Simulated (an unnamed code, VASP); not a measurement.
Two plane-wave programs on CoO

Contents of INCAR:

```
PREC     = Accurate       # precision mode
ENCUT    = 520            # plane-wave cutoff, eV
EDIFF    = 1E-6           # SCF threshold, eV
ISMEAR   = -1             # smearing method
SIGMA    = 0.05           # smearing width, eV
LREAL    = F              # projectors in reciprocal space
LASPH    = T              # aspherical terms in the spheres
NELM     = 150            # most SCF steps
ALGO     = Normal         # electronic algorithm
ISIF     = 2              # what is computed and relaxed
LWAVE    = F              # write WAVECAR
LCHARG   = F              # write CHGCAR
ISPIN    = 2              # spin polarisation
MAGMOM   = 2 -2 0 0       # initial moments
LORBIT   = 11             # projections on sites
LMAXMIX  = 4              # l up to which the mixer works
GGA      = PS             # functional
NBANDS   = 27             # bands
```

KPOINTS

```
Automatic mesh
0
Gamma
  10 10 5
```

The input POSCAR:

```
CoO
1.0
    3.1976457435      0.0000000000      0.0000000000
   -1.5988228718      2.7692424462      0.0000000000
    0.0000000000      0.0000000000      5.2287097100
Co O
2 2
Direct
    0.3333333333      0.6666666667      0.5033624100
    0.0000000000      0.0000000000      0.0034741400
    0.3333333333      0.6666666667      0.8715556000
    0.0000000000      0.0000000000      0.3716088500
```

Contents of input.yaml:

```yaml
crystal:
  lattice:
    - [3.1976457435, 0.0, 0.0]
    - [-1.5988228718, 2.7692424462, 0.0]
    - [0.0, 0.0, 5.22870971]
  atoms:
    - { symbol: Co, position: [0.3333333333, 0.6666666667, 0.50336241], spin: 2.0 }
    - { symbol: Co, position: [0.0, 0.0, 0.00347414], spin: -2.0 }
    - { symbol: O, position: [0.3333333333, 0.6666666667, 0.8715556] }
    - { symbol: O, position: [0.0, 0.0, 0.37160885] }
hamiltonian:
  xc: pbesol
  pseudopotentials: { kind: paw }
magnetization:
  spin_polarized: true
kpoints:
  mp_grid: { grid: [10, 10, 5] }
scf:
  occupations: { method: fermi_dirac, width: 0.05 }
output:
  forces: true
  stress: true
  eigenvalues: true
```

Alike in both runs: task single point; functional PBEsol; k mesh 10 × 10 × 5; occupations fermi-dirac, width 0.05 eV; collinear spin.

|  | VASP | unnamed code |
| --- | --- | --- |
| version | VASP 6.6.1 | unnamed code |
| potentials or method | VASP PAW PBE potentials, release 64 (Co, O) | unnamed-code PAW |
| plane-wave cutoff (eV) | 520 | 420 |
| valence electrons in the cell | 30 | 46 |

The unnamed code gave:

* gap on the k mesh at the Fermi level (eV): none
* pressure (GPa): -9.9
* traceless stress, the component that is largest in VASP (GPa): 1.31
* rms of the force components (eV/Å): 0.057
* net moment per atom (μB): 0.00
* size of the moment on the site where the two differ most (μB): 2.09

Q: Estimate VASP's values.

A: gap on the k mesh at the Fermi level (eV): none; pressure (GPa): -10.1; traceless stress, the component that is largest in VASP (GPa): 1.25; rms of the force components (eV/Å): 0.054; net moment per atom (μB): 0.00; size of the moment on the site where the two differ most (μB): 2.23.

VASP's potentials were made for PBE, not for PBEsol. Site moments also hang on the region over which each program counts them. Atom by atom the forces differ by 0.003 eV/Å (rms over components). A gap of «none» marks a metal or a gap that the smearing closes. The functional is the same, so the differences come from potentials, cutoffs and numerics. VASP's potentials hold 30 valence electrons a cell and the unnamed code's 46, so a difference there can come from the potentials and not from the codes.

Run times:

- unnamed code: 39 s of wall time on 2 threads of an Intel Xeon at 2.5 GHz (Skylake/Cascade Lake), started by `dft run input.yaml --threads 2 --pin off --max-ram 5632MiB --backend cpu --events-out ev --progress --plain --runs-dir out`.

Each run was timed once on a shared host, so it is rough. A time includes anything else that the run computed. The unnamed code was a development build.
